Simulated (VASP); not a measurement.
Wanted: the native input for a VASP 6.6.1 run.

```
Task                   : single point
Functional             : PBE
Potentials or basis    : VASP PAW PBE potentials, release 64 (Zr_sv)
Cutoff                 : 500 eV
k mesh                 : 16 × 16 × 9
Occupations            : fermi-dirac, width 0.08 eV
Spin                   : no spin polarisation
Dipole correction      : no
Further INCAR settings : ALGO = Normal; EDIFF = 1e-06; NBANDS = 19
```

The structure of Zr lies in POSCAR:

```
Zr
1.0
    3.2310992950      0.0000000000      0.0000000000
   -1.6155496475      2.7982140716      0.0000000000
    0.0000000000      0.0000000000      5.1751358144
Zr
2
Direct
    0.3333333333      0.6666666667      0.2500000000
    0.6666666667      0.3333333333      0.7500000000
```

These files were run (other wordings do the same):

INCAR

```
PREC     = Accurate       # precision mode
ENCUT    = 500            # plane-wave cutoff, eV
EDIFF    = 1E-6           # SCF threshold, eV
ISMEAR   = -1             # smearing method
SIGMA    = 0.08           # smearing width, eV
LREAL    = False          # projectors in reciprocal space
LASPH    = True           # aspherical terms in the spheres
NELM     = 120            # most SCF steps
ALGO     = Normal         # electronic algorithm
ISIF     = 2              # what is computed and relaxed
LWAVE    = False          # write WAVECAR
LCHARG   = False          # write CHGCAR
GGA      = PE             # functional
NBANDS   = 19             # bands
GGA_COMPAT= False
```

KPOINTS

```
Automatic mesh
0
Gamma
  16 16 9
```

Potentials or basis: VASP PAW PBE potentials, release 64 (Zr_sv).

Launch:

```bash
$ cat potpaw_PBE.64/Zr_sv/POTCAR > POTCAR
$ mpirun -np 1 vasp_std > vasp.out
```

Results of the run:

* Pressure: 0.1 GPa
* Band gap on the k mesh: zero (bands 12 and 13 overlap by 1.09 eV)

Wall time 56 s on 1 thread of Intel Xeon 8481C (shared host), peak memory 0.23 GiB.
